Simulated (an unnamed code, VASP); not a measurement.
# One calculation of Si2Ni, two programs

File INCAR:

```
SYSTEM = Si2Ni
PREC = Accurate
ENCUT = 520
EDIFF = 1E-6
ISMEAR = 0
SIGMA = 0.15
LREAL = .FALSE.
LASPH = .TRUE.
NELM = 100
ALGO = Normal
ISIF = 2
LWAVE = .FALSE.
LCHARG = .TRUE.
GGA = CA
LELF = .TRUE.
LVHAR = .TRUE.
NBANDS = 16
```

Contents of KPOINTS:

```
regular mesh
0
G
  14 14 14
  0 0 0
```

The input POSCAR:

```
Si2Ni
1.0
    0.0000000000      2.6754800491      2.6754800491
    2.6754800491      0.0000000000      2.6754800491
    2.6754800491      2.6754800491      0.0000000000
Si Ni
2 1
Direct
    0.2500000000      0.2500000000      0.2500000000
    0.7500000000      0.7500000000      0.7500000000
    0.0000000000      0.0000000000      0.0000000000
```

Input for the unnamed code:

```yaml
crystal:
  lattice:
    - [0.0, 2.6754800491, 2.6754800491]
    - [2.6754800491, 0.0, 2.6754800491]
    - [2.6754800491, 2.6754800491, 0.0]
  atoms:
    - { symbol: Si, position: [0.25, 0.25, 0.25] }
    - { symbol: Si, position: [0.75, 0.75, 0.75] }
    - { symbol: Ni, position: [0.0, 0.0, 0.0] }
basis:
  ecutwfc: 520.0
kpoints:
  mp_grid: { grid: [14, 14, 14] }
hamiltonian:
  xc: lda
  pseudopotentials: { kind: paw, paw: { folder: soft_1 } }
scf:
  occupations: { method: gaussian, width: 0.15 }
  lower_state_search: "off"
output:
  forces: true
  stress: true
  eigenvalues: true
```

Alike in both runs: task single point; functional LDA; k mesh 14 × 14 × 14; occupations gaussian, width 0.15 eV; no spin polarisation.

```csv
,VASP,unnamed code
version,VASP 6.6.1,unnamed code
potentials or method,"VASP PAW LDA potentials, release 64 (Si, Ni), cutoff 520 eV","scalar-relativistic, plane waves, PAW"
valence electrons in the cell,18,26
```

The unnamed code gave:

```
gap on the k mesh at the Fermi level (eV) : none
pressure (GPa)                            : 0.0
```

What did VASP give for the same quantities?

gap on the k mesh at the Fermi level (eV): none; pressure (GPa): 0.2.

LDA's correlation is that of Perdew and Zunger in VASP and of Perdew and Wang (1992) in the unnamed code. A gap of «none» marks a metal or a gap that the smearing closes. VASP's potentials hold 18 valence electrons a cell and the unnamed code's 26, so a difference there can come from the potentials and not from the codes.

Cost of the runs:

- unnamed code: 5.5 s of wall time on 2 threads of an Arm Neoverse N1, started by `dft run input.yaml --threads 2 --pin off --max-ram 4096MiB --backend cpu --events-out ev --progress --plain --runs-dir out`.

Each time is that of a single run on a host shared with other jobs, which can slow it. A run may also have computed things that aren't shown. The unnamed code was a development build.
